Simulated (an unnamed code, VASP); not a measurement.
# Zr2Si4GePd: VASP beside the unnamed code

File INCAR:

```
SYSTEM = Zr2Si4GePd
PREC = Accurate ; ENCUT = 500
EDIFF = 1E-7 ; ISMEAR = 0
SIGMA = 0.1 ; LREAL = .False.
LASPH = .True. ; NELM = 120
ALGO = Normal ; ISIF = 3
LWAVE = .False. ; LCHARG = .False.
GGA = PE ; IBRION = 2
NSW = 100 ; EDIFFG = -0.01
GGA_COMPAT = .False. ; NELMIN = 4
```

Contents of KPOINTS:

```
Automatic mesh
0
Gamma
  8 8 4
  0 0 0
```

The input POSCAR:

```
Zr2Si4GePd
1.0
    3.8925225567      0.0000000000      0.0000000000
    0.0000000000      3.8925225567      0.0000000000
    0.0000000000      0.0000000000      8.7569687475
Zr Si Ge Pd
2 4 1 1
Direct
    0.5000000000      0.5000000000      0.5000000000
    0.0000000000      0.0000000000      0.0000000000
    0.0000000000      0.5000000000      0.7610414255
    0.5000000000      0.0000000000      0.7610414255
    0.0000000000      0.5000000000      0.2389585745
    0.5000000000      0.0000000000      0.2389585745
    0.0000000000      0.0000000000      0.5000000000
    0.5000000000      0.5000000000      0.0000000000
```

Input for the unnamed code:

```yaml
crystal:
  lattice:
    - [3.8925225469, 0.0, 0.0]
    - [0.0, 3.8925225469, 0.0]
    - [0.0, 0.0, 8.7569687951]
  atoms:
    - { symbol: Zr, position: [0.5, 0.5, 0.5] }
    - { symbol: Zr, position: [0.0, 0.0, 0.0] }
    - { symbol: Si, position: [0.0, 0.5, 0.7610414248] }
    - { symbol: Si, position: [0.5, 0.0, 0.7610414248] }
    - { symbol: Si, position: [0.0, 0.5, 0.2389585752] }
    - { symbol: Si, position: [0.5, 0.0, 0.2389585752] }
    - { symbol: Ge, position: [0.0, 0.0, 0.5] }
    - { symbol: Pd, position: [0.5, 0.5, 0.0] }
basis:
  ecutwfc: 420
kpoints:
  mp_grid: { grid: [8, 8, 4] }
hamiltonian:
  xc: pbe
scf:
  occupations: { method: gaussian, width: 0.1 }
output:
  forces: true
  stress: true
  eigenvalues: true
relax:
  adjacent_minimum: "off"
  f_tol: 0.01
  max_steps: 80
  cell: { stress_tol: 0.05 }
```

Alike in both runs: task relaxation of cell and atoms; functional PBE; k mesh 8 × 8 × 4; occupations gaussian, width 0.1 eV; no spin polarisation.

```csv
,VASP,unnamed code
version,VASP 6.6.1,unnamed code
potentials or method,"VASP PAW PBE potentials, release 64 (Zr_sv, Si, Ge_d, Pd)","scalar-relativistic, plane waves, PAW"
plane-wave cutoff (eV),500,420
valence electrons in the cell,64,72
```

```csv
,VASP,unnamed code,unnamed code less VASP
"gap on the k mesh at the Fermi level, each at its own relaxed structure (eV)",none,none,-
relaxed volume (Å³/atom),16.60,16.59,-0.004
relaxed length of the cell vector where the two differ most in proportion (Å),8.812,8.815,+0.0030
```

A gap of «none» marks a metal or a gap that the smearing closes. VASP's potentials hold 64 valence electrons a cell and the unnamed code's 72, so a difference there can come from the potentials and not from the codes.

Time and hardware:

- unnamed code: 182 s of wall time on 1 thread of an Intel Xeon Platinum 8259CL (Skylake/Cascade Lake), started by `dft run input.yaml --threads 1 --pin off --max-ram 2560MiB --backend cpu --events-out ev --progress --plain --runs-dir out`.

Each time is that of a single run on a shared host, so it is rough. The unnamed code's time covers its whole relaxation, of 7 steps. The unnamed code was a development build. These times show the scale of the cost.
